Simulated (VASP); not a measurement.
A run of VASP 6.6.1 is set up as follows.

Contents of INCAR:

```
ALGO     = Normal         # electronic algorithm
EDIFF    = 1E-6           # SCF threshold, eV
ENCUT    = 520            # plane-wave cutoff, eV
GGA      = PE             # functional
ISIF     = 2              # what is computed and relaxed
ISMEAR   = -1             # smearing method
LASPH    = True           # aspherical terms in the spheres
LCHARG   = False          # write CHGCAR
LREAL    = Auto         
LWAVE    = False          # write WAVECAR
NBANDS   = 86             # bands
NELM     = 60             # most SCF steps
PREC     = Accurate       # precision mode
SIGMA    = 0.026          # smearing width, eV
```

KPOINTS

```
k-points
0
Gamma
  2 2 2
```

The input POSCAR:

```
CdS
1.0
    0.0000000000      5.8784296800      5.8784296800
    5.8784296800      0.0000000000      5.8784296800
    5.8784296800      5.8784296800      0.0000000000
Cd S
8 8
Direct
   -0.0018938731      0.0074511396     -0.0079516134
    0.0045317375      0.0005578871      0.5080675729
   -0.0086314718      0.5019718974     -0.0082706612
   -0.0018971903      0.4996479774      0.5019860168
    0.5045576219     -0.0053275282     -0.0005090645
    0.5093947981     -0.0058570914      0.4959764187
    0.4928172416      0.5055466616      0.0040646059
    0.4997227423      0.5068183447      0.4969274379
    0.1156047681      0.1120832494      0.1368629964
    0.1419579795      0.1152913341      0.6208115430
    0.1250711568      0.6336697388      0.1201688271
    0.1233789531      0.6189927750      0.6206044299
    0.6176954897      0.1269921630      0.1252871158
    0.6271227523      0.1226973936      0.6289142171
    0.6166847606      0.6294524561      0.1377709770
    0.6330011079      0.6124377931      0.6338919921
```

Potentials or basis: VASP PAW PBE potentials, release 64 (Cd, S).

Command:

```console
$ cat potpaw_PBE.64/Cd/POTCAR potpaw_PBE.64/S/POTCAR > POTCAR
$ mpirun -np 1 vasp_std > vasp.out
```

What does it give for the largest force?

0.804 eV/Å.

Predict the band gap on the k mesh.

1.06 eV.

Stress tensor (GPa, compression positive):
```
 2.06  0.56 -0.46
 0.56  2.04  0.10
-0.46  0.10  2.05
```

Caveat: the k points lie up to 0.46 Å⁻¹ apart; the atoms stand as in a frame of molecular dynamics; the structure was generated, so it needn't be the stable form of CdS.

Time and hardware: the PBE single point behind this (16 atoms in its input) needed 11 min of wall time on one MPI rank of Intel Xeon 8259CL. The host was shared with other jobs, which can slow a run.
